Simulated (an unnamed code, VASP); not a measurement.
Cu2O: VASP beside the unnamed code

The input INCAR:

```
  PREC = Accurate
  ENCUT = 520
  EDIFF = 1E-7
  ISMEAR = 0
  SIGMA = 0.05
  LREAL = F
  LASPH = T
  NELM = 60
  ALGO = Normal
  ISIF = 2
  LWAVE = F
  LCHARG = F
  GGA = PS
  NBANDS = 37
```

The input KPOINTS:

```
regular mesh
0
Gamma
  8 8 8
```

POSCAR

```
Cu2O
1.0
    4.2223528011      0.0000000000      0.0000000000
    0.0000000000      4.2223528011      0.0000000000
    0.0000000000      0.0000000000      3.8845645770
Cu O
4 2
Direct
    0.2500000000      0.2500000000      0.2500000000
    0.2500000000      0.7500000000      0.7500000000
    0.7500000000      0.7500000000      0.2500000000
    0.7500000000      0.2500000000      0.7500000000
    0.0000000000      0.0000000000      0.0000000000
    0.5000000000      0.5000000000      0.5000000000
```

Input for the unnamed code:

```yaml
crystal:
  lattice:
    - [4.2223528011, 0.0, 0.0]
    - [0.0, 4.2223528011, 0.0]
    - [0.0, 0.0, 3.884564577]
  atoms:
    - { symbol: Cu, position: [0.25, 0.25, 0.25] }
    - { symbol: Cu, position: [0.25, 0.75, 0.75] }
    - { symbol: Cu, position: [0.75, 0.75, 0.25] }
    - { symbol: Cu, position: [0.75, 0.25, 0.75] }
    - { symbol: O, position: [0.0, 0.0, 0.0] }
    - { symbol: O, position: [0.5, 0.5, 0.5] }
basis:
  ecutwfc: 420
kpoints:
  mp_grid: { grid: [8, 8, 8] }
hamiltonian:
  xc: pbesol
scf:
  occupations: { method: gaussian, width: 0.05 }
output:
  forces: true
  stress: true
  eigenvalues: true
```

Change from the starting cell: strain +0.000 along x and y, -0.080 along z, atoms carried along.

Alike in both runs: task single point; functional PBEsol; k mesh 8 × 8 × 8; occupations gaussian, width 0.05 eV; no spin polarisation.

```csv
,VASP,unnamed code
version,VASP 6.6.1,unnamed code
potentials or method,"VASP PAW PBE potentials, release 64 (Cu, O), cutoff 520 eV","scalar-relativistic, plane waves, PAW"
valence electrons in the cell,56,88
```

|  | VASP | unnamed code | unnamed code less VASP |
| --- | --- | --- | --- |
| gap on the k mesh at the Fermi level (eV) | 0.26 | 0.22 | -0.037 |
| least direct gap on the mesh (eV) | 0.26 | 0.22 | -0.037 |
| pressure (GPa) | 14.0 | 12.9 | -1.18 |
| traceless stress, the component that is largest in VASP (GPa) | 0.08 | 0.22 | +0.138 |

VASP's potentials were made for PBE, not for PBEsol. VASP's potentials hold 56 valence electrons a cell and the unnamed code's 88, so a difference there can come from the potentials and not from the codes.

Cost of the runs:

|  | VASP | unnamed code |
| --- | --- | --- |
| wall time | not given | 7.2 s |
| run on | 1 core | 2 threads |
| processor | Intel Xeon 6975P-C (Granite Rapids) | Arm Neoverse V1 |
| launch command | `mpirun -np 1 vasp_std > vasp.out` | `dft run input.yaml --threads 2 --pin off --max-ram 5120MiB --backend cpu --events-out ev --progress --plain --runs-dir out` |

Each run was timed once on a shared host, so it is rough. A time includes anything else that the run computed. The unnamed code was a development build.
